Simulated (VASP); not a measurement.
**Ti4AlC3: single point with LDA**

Ti4AlC3:

```
Ti Al C
1.0
     3.03123    0.00000    0.00000
    -1.51561    2.62512    0.00000
     0.00000    0.00000   23.16985
Ti Al C
8 2 6
Direct
  0.33333 0.66667 0.05099
  0.66667 0.33333 0.94901
  0.66667 0.33333 0.55099
  0.33333 0.66667 0.44901
  0.00000 0.00000 0.15310
  0.00000 0.00000 0.84690
  0.00000 0.00000 0.65310
  0.00000 0.00000 0.34690
  0.33333 0.66667 0.25000
  0.66667 0.33333 0.75000
  0.00000 0.00000 0.00000
  0.00000 0.00000 0.50000
  0.66667 0.33333 0.10792
  0.33333 0.66667 0.89208
  0.33333 0.66667 0.60792
  0.66667 0.33333 0.39208
```

```yaml
Program: VASP 6.6.1
Task: single point
Functional: LDA
Potentials_or_basis: VASP PAW LDA potentials, release 64 (Ti_sv, Al, C)
Cutoff: 520 eV
k_mesh: 15 × 15 × 2
Occupations: gaussian, width 0.1 eV
Spin: no spin polarisation
```

* Pressure: 0.5 GPa
* Largest force: 0.053 eV/Å
* Band gap on the k mesh: zero (bands 63 and 64 overlap by 1.65 eV)

Forces in eV/Å, atoms in the order of the input:
```
Ti   0.000  0.000  0.025
Ti   0.000  0.000 -0.025
Ti   0.000  0.000  0.025
Ti   0.000  0.000 -0.025
Ti   0.000  0.000  0.053
Ti   0.000  0.000 -0.053
Ti   0.000  0.000  0.053
Ti   0.000  0.000 -0.053
Al   0.000  0.000  0.000
Al   0.000  0.000  0.000
C    0.000  0.000  0.000
C    0.000  0.000  0.000
C    0.000  0.000 -0.026
C    0.000  0.000  0.026
C    0.000  0.000 -0.026
C    0.000  0.000  0.026
```

Levels at points of the mesh, in eV from the Fermi level:
```csv
k point,band 60,band 61,band 62,band 63,band 64,band 65,band 66,band 67,band 68,band 69
"(0.00, 0.00, 0.00)",-0.83,0.63,0.63,0.63,0.63,0.68,0.74,1.44,1.44,1.47
"(0.00, 0.00, 0.50)",-0.94,0.63,0.63,0.63,0.63,0.71,0.71,1.46,1.46,1.46
```

Run time: 22 min on 1 thread of Intel(R) Xeon(R) Platinum 8559C (Emerald Rapids), with other jobs on the host, peak memory 0.57 GiB.
